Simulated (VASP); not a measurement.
A run of VASP 6.6.1 is set up as follows.

Contents of INCAR:

```
  PREC = Accurate
  ENCUT = 520
  EDIFF = 1E-7
  ISMEAR = 0
  SIGMA = 0.1
  LREAL = F
  LASPH = T
  NELM = 60
  ALGO = Normal
  ISIF = 2
  LWAVE = F
  LCHARG = F
  GGA = PE
  NBANDS = 42
```

Contents of KPOINTS:

```
regular mesh
0
Gamma
  6 6 6
```

The input POSCAR:

```
PbI7
1.0
    0.0000000000      5.2332589522      5.2332589522
    5.2332589522      0.0000000000      5.2332589522
    5.2332589522      5.2332589522      0.0000000000
Pb I
1 7
Direct
    0.0000000000      0.0000000000      0.0000000000
    0.5000000000      0.5000000000      0.5000000000
    0.0000000000      0.5000000000      0.0000000000
    0.5000000000      0.0000000000      0.0000000000
    0.0000000000      0.5000000000      0.5000000000
    0.5000000000      0.0000000000      0.5000000000
    0.0000000000      0.0000000000      0.5000000000
    0.5000000000      0.5000000000      0.0000000000
```

Potentials or basis: VASP PAW PBE potentials, release 64 (Pb_d, I).

Launch:

```bash
$ cat potpaw_PBE.64/Pb_d/POTCAR potpaw_PBE.64/I/POTCAR > POTCAR
$ mpirun -np 1 vasp_std > vasp.out
```

(1) What does it give for the band gap on the k mesh?

(2) Estimate the pressure.

## Answers

(1) zero (an odd number of electrons rules out a gap without spin polarisation).

(2) 0.0 GPa.

Caveat: spin-orbit coupling is left out, which moves the levels of the heavy elements; an odd number of electrons without spin polarisation forces a metal; a magnetic or distorted state may lie lower.

The PBE single point behind this (8 atoms in its input) needed 2.6 min of wall time on one MPI rank of Intel Xeon 6975P-C (Granite Rapids). The host was shared with other jobs.
